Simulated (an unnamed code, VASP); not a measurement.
**MgSn4N: VASP beside the unnamed code**

Contents of INCAR:

```
SYSTEM = MgSn4N
PREC     = Accurate       ! precision mode
ENCUT    = 520            ! plane-wave cutoff, eV
EDIFF    = 1E-7           ! SCF threshold, eV
ISMEAR   = 0              ! smearing method
SIGMA    = 0.1            ! smearing width, eV
LREAL    = .False.        ! projectors in reciprocal space
LASPH    = .True.         ! aspherical terms in the spheres
NELM     = 100            ! most SCF steps
ALGO     = Fast           ! electronic algorithm
ISIF     = 2              ! what is computed and relaxed
LWAVE    = .False.        ! write WAVECAR
LCHARG   = .False.        ! write CHGCAR
GGA      = PE             ! functional
NBANDS   = 40             ! bands
```

KPOINTS

```
regular mesh
0
Gamma
  4 4 4
  0 0 0
```

File POSCAR:

```
MgSn4N
1.0
    4.8921162800      0.0000000000      0.0000000000
    0.0000000000      4.8921162800      0.0000000000
    0.0000000000      0.0000000000      6.9812962300
Mg Sn N
1 4 1
Direct
    0.0000000000      0.0000000000      0.0000000000
    0.5000000000      0.0000000000      0.7628759100
    0.0000000000      0.5000000000      0.2371240900
    0.5000000000      0.0000000000      0.2371240900
    0.0000000000      0.5000000000      0.7628759100
    0.5000000000      0.5000000000      0.5000000000
```

Input for the unnamed code:

```yaml
crystal:
  lattice:
    - [4.89211628, 0.0, 0.0]
    - [0.0, 4.89211628, 0.0]
    - [0.0, 0.0, 6.98129623]
  atoms:
    - { symbol: Mg, position: [0.0, 0.0, 0.0] }
    - { symbol: Sn, position: [0.5, 0.0, 0.76287591] }
    - { symbol: Sn, position: [0.0, 0.5, 0.23712409] }
    - { symbol: Sn, position: [0.5, 0.0, 0.23712409] }
    - { symbol: Sn, position: [0.0, 0.5, 0.76287591] }
    - { symbol: "N", position: [0.5, 0.5, 0.5] }
basis:
  ecutwfc: 420
kpoints:
  mp_grid: { grid: [4, 4, 4] }
hamiltonian:
  xc: pbe
scf:
  occupations: { method: gaussian, width: 0.1 }
  lower_state_search: "off"
output:
  forces: true
  stress: true
  eigenvalues: true
```

Change from the starting cell: species swapped into the Na4TeSe type (P4/mmm, No. 123).

Alike in both runs: task single point; functional PBE; k mesh 4 × 4 × 4; occupations gaussian, width 0.1 eV; no spin polarisation.

|  | VASP | unnamed code |
| --- | --- | --- |
| version | VASP 6.6.1 | unnamed code |
| potentials or method | VASP PAW PBE potentials, release 64 (Mg, Sn_d, N) | scalar-relativistic, plane waves, PAW |
| plane-wave cutoff (eV) | 520 | 420 |
| valence electrons in the cell | 63 | 71 |

|  | VASP | unnamed code | unnamed code less VASP |
| --- | --- | --- | --- |
| gap on the k mesh at the Fermi level (eV) | none | none | - |
| pressure (GPa) | -4.4 | -4.3 | +0.08 |
| traceless stress, the component that is largest in VASP (GPa) | 0.12 | 0.12 | -0.004 |
| rms of the force components (eV/Å) | 0.506 | 0.508 | +0.0021 |

Atom by atom the forces differ by 0.002 eV/Å (rms over components). A gap of «none» marks a metal or a gap that the smearing closes. VASP's potentials hold 63 valence electrons a cell and the unnamed code's 71, so a difference there can come from the potentials and not from the codes.

Time and hardware:

|  | VASP | unnamed code |
| --- | --- | --- |
| wall time | not given | 11 s |
| run on | 1 core | 1 thread |
| processor | virtual AMD Turin | Intel Xeon at 2.5 GHz (Skylake/Cascade Lake) |
| launch command | `mpirun -np 1 vasp_std > vasp.out` | `dft run input.yaml --threads 1 --pin off --max-ram 2560MiB --backend cpu --events-out ev --progress --plain --runs-dir out` |

Each run was timed once on a host shared with other jobs, which can slow it. A time includes anything else that the run computed. The unnamed code was a development build.
